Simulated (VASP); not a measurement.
# BPd (Pm-3m) in VASP: single point with PBEsol

Aim: the single point of BPd with PBEsol.

All numbers are computed with VASP 6.6.1; they aren't measurements. Logs are shortened: lines on timing, memory, paths and dates and some standing lists are left out, and cuts for length are marked.

## 1. The cell of the first run

The structure is cubic, space group Pm-3m (No. 221). The conventional cell has a = 2.744 Å, b = 2.744 Å, c = 2.744 Å, α = 90.00°, β = 90.00°, γ = 90.00°. Within 3.1 Å of B (site symmetry m-3m) lie 8 Pd at 2.38 Å and 6 B at 2.74 Å. Pd (site symmetry m-3m) has 8 B at 2.38 Å and 6 Pd at 2.74 Å within 3.1 Å.

## 2. Single point, PBEsol

File INCAR:

```
SYSTEM = BPd
PREC = Accurate
ENCUT = 500
EDIFF = 1E-6
ISMEAR = 0
SIGMA = 0.1
LREAL = .False.
LASPH = .True.
NELM = 120
ALGO = Normal
ISIF = 2
LWAVE = .False.
LCHARG = .True.
GGA = PS
LELF = .True.
LVHAR = .True.
NBANDS = 14
GGA_COMPAT = .False.
```

File KPOINTS:

```
Automatic mesh
0
Gamma
  8 8 8
  0 0 0
```

File POSCAR:

```
BPd
1.0
    2.7444432484      0.0000000000      0.0000000000
    0.0000000000      2.7444432484      0.0000000000
    0.0000000000      0.0000000000      2.7444432484
B Pd
1 1
Direct
    0.5000000000      0.5000000000      0.5000000000
    0.0000000000      0.0000000000      0.0000000000
```

Potentials or basis: VASP PAW PBE potentials, release 64 (B, Pd).

Run with:

```sh
$ cat potpaw_PBE.64/B/POTCAR potpaw_PBE.64/Pd/POTCAR > POTCAR
$ mpirun -np 1 vasp_std > vasp.out
```

OUTCAR:

```text
SYSTEM = BPd
   PREC = Accurate
   ENCUT = 500
   EDIFF = 1E-6
   ISMEAR = 0
   LREAL = .False.
   LASPH = .True.
   NELM = 120
   ISIF = 2
   GGA = PS

 ion  position               nearest neighbor table
   1  0.500  0.500  0.500-   2 2.38   2 2.38   2 2.38   2 2.38   2 2.38   2 2.38   2 2.38   2 2.38

   2  0.000  0.000  0.000-   1 2.38   1 2.38   1 2.38   1 2.38   1 2.38   1 2.38   1 2.38   1 2.38

  LATTYP: Found a simple cubic cell.
 ALAT       =     2.7444432484

  Lattice vectors:

 A1 = (   2.7444432484,   0.0000000000,   0.0000000000)
 A2 = (   0.0000000000,   2.7444432484,   0.0000000000)
 A3 = (   0.0000000000,   0.0000000000,   2.7444432484)

Analysis of symmetry for initial positions (statically):
=====================================================================
 Subroutine PRICEL returns:
 Original cell was already a primitive cell.

 Routine SETGRP: Setting up the symmetry group for a
 simple cubic supercell.

 Subroutine GETGRP returns: Found 48 space group operations
 (whereof 48 operations were pure point group operations)
 out of a pool of 48 trial point group operations.

The static configuration has the point symmetry O_h .

Analysis of symmetry for dynamics (positions and initial velocities):
=====================================================================
 Subroutine PRICEL returns:
 Original cell was already a primitive cell.

 Routine SETGRP: Setting up the symmetry group for a
 simple cubic supercell.

 Subroutine GETGRP returns: Found 48 space group operations
 (whereof 48 operations were pure point group operations)
 out of a pool of 48 trial point group operations.

The dynamic configuration has the point symmetry O_h .

 Subroutine INISYM returns: Found 48 space group operations
 (whereof 48 operations are pure point group operations),
 and found     1 'primitive' translations

----------------------------------------------------------------------------------------

                                     Primitive cell

  volume of cell :      20.6711

  direct lattice vectors                    reciprocal lattice vectors
     2.744443248  0.000000000  0.000000000     0.364372628  0.000000000  0.000000000
     0.000000000  2.744443248  0.000000000     0.000000000  0.364372628  0.000000000
     0.000000000  0.000000000  2.744443248     0.000000000  0.000000000  0.364372628

  length of vectors
     2.744443248  2.744443248  2.744443248     0.364372628  0.364372628  0.364372628
[... 90 lines left out ...]
   TEBEG  =    0.0;   TEEND  =   0.0 temperature during run
   PSTRESS=    0.0 pullay stress
   NELECT =      13.0000    total number of electrons
   NUPDOWN=      -1.0000    fix difference up-down
   EMIN   =  10.00;   EMAX   =-10.00  energy-range for DOS
   EFERMI =   0.00;   METHOD = LEGACY
   ISMEAR =     0;   SIGMA  =   0.10  broadening in eV -4-tet -1-fermi 0-gaus
   EFERMI_NEDOS =   21; number of points for ismear=-14 and -15
   IALGO  =     38    algorithm
   IMIX   =      4    mixing-type and parameters
     AMIX     =   0.40;   BMIX     =  1.00
     AMIX_MAG =   1.60;   BMIX_MAG =  1.00
  volume/ion in A,a.u.               =      10.34        69.75
  Fermi-wavevector in a.u.,A,eV,Ry     =   1.402604  2.650537 26.766708  1.967298
  Thomas-Fermi vector in A             =   2.525349
   LORBIT       =      0    0 simple, 1 ext, 2 COOP (PROOUT), +10 PAW based schemes
   GGA     = PS    functional components
   LHFCALC =     F    Hartree Fock is set to
   AEXX    =    0.0000 exact exchange contribution
   IVDW    =     0    specifies the selected vdW correction
   LEPSILON=     F    determine dielectric tensor
   LRPA    =     F    only Hartree local field effects (RPA)
 non-spin polarized calculation
 Gauss-broadening in eV      SIGMA  =   0.10
  energy-cutoff  :      500.00
  volume of cell :       20.67
 maximum number of plane-waves:       552
   NGX = 11   NGY = 11   NGZ = 11

 number of electron      13.0000010 magnetization

 Free energy of the ion-electron system (eV)
  ---------------------------------------------------
  ext. energy  EPLUGINS =         0.00000000
  ---------------------------------------------------
  free energy    TOTEN  =       -12.09019246 eV

  energy without entropy =      -12.08513187  energy(sigma->0) =      -12.08766216

 E-fermi :  10.9636     XC(G=0): -13.3739

 val. band max:       10.9264509380   @ k =   0.2500   0.0000   0.0000
 cond. band min:      11.0210917720   @ k =   0.3750   0.2500   0.1250
 fundamental gap:      0.0946408340
 Fermi energy:        10.9635770225

 k-point     1 :       0.0000    0.0000    0.0000
  band No.  band energies     occupation
      1      -1.7040      2.00000
      2       4.7612      2.00000
      3       4.7612      2.00000
      4       8.4055      2.00000
      5       8.4055      2.00000
      6       8.4055      2.00000
      7      13.0817      0.00000
      8      13.0817      0.00000
      9      13.0817      0.00000
     10      22.4939      0.00000
     11      25.3105      0.00000
     12      25.3105      0.00000
     13      34.0889      0.00000
     14      34.0889      0.00000
[... 377 lines left out ...]
      1       1.9101      2.00000
      2       4.9683      2.00000
      3       5.4367      2.00000
      4       6.3325      2.00000
      5       8.1372      2.00000
      6       8.7426      2.00000
      7      10.1923      2.00000
      8      12.8048      0.00000
      9      15.6306      0.00000
     10      17.5357      0.00000
     11      24.2917      0.00000
     12      24.5571      0.00000
     13      29.6317      0.00000
     14      32.6059      0.00000

 [... further k-points ...]

------------------------ aborting loop because EDIFF is reached ----------------------------------------

  FORCE on cell =-STRESS in cart. coord.  units (eV):
  Direction    XX          YY          ZZ          XY          YZ          ZX
  --------------------------------------------------------------------------------------
  -------------------------------------------------------------------------------------
  Total        0.0166027      0.0166027      0.0166027      0.0000000      0.0000000     -0.0000000
  in kB        1.2868424      1.2868424      1.2868424      0.0000000      0.0000000     -0.0000000
  external PRESSURE =       1.2868424 kB  Pullay stress =       0.0000000 kB

 VOLUME and BASIS-vectors are now :
 -----------------------------------------------------------------------------
  energy-cutoff  :      500.00
  volume of cell :       20.67
      direct lattice vectors                 reciprocal lattice vectors
     2.744443248  0.000000000  0.000000000     0.364372628  0.000000000  0.000000000
     0.000000000  2.744443248  0.000000000     0.000000000  0.364372628  0.000000000
     0.000000000  0.000000000  2.744443248     0.000000000  0.000000000  0.364372628

 POSITION                                       TOTAL-FORCE (eV/Angst)
 -----------------------------------------------------------------------------------
      1.37222      1.37222      1.37222         0.000000      0.000000      0.000000
      0.00000      0.00000      0.00000         0.000000      0.000000      0.000000
 -----------------------------------------------------------------------------------
    total drift:                                0.000000      0.000000      0.000000

  FREE ENERGIE OF THE ION-ELECTRON SYSTEM (eV)
  ---------------------------------------------------
  free  energy   TOTEN  =       -12.0901924577 eV

  energy  without entropy=      -12.0851318659  energy(sigma->0) =      -12.08766216
```

Wall time 7.8 s (1 thread of Intel Xeon 8481C, shared host); peak memory 0.13 GiB.

Results:

```yaml
Free_energy: -12.0902 eV
Pressure: 0.1 GPa
Band_gap_on_the_k_mesh: zero (an odd number of electrons rules out a gap without spin polarisation)
```

Caveat: the PAW data sets were made with another functional, which shifts forces and pressure a little; an odd number of electrons without spin polarisation forces a metal; a magnetic or distorted state may lie lower.

The gap in the log of VASP goes by the Fermi energy; the results here count the filled bands.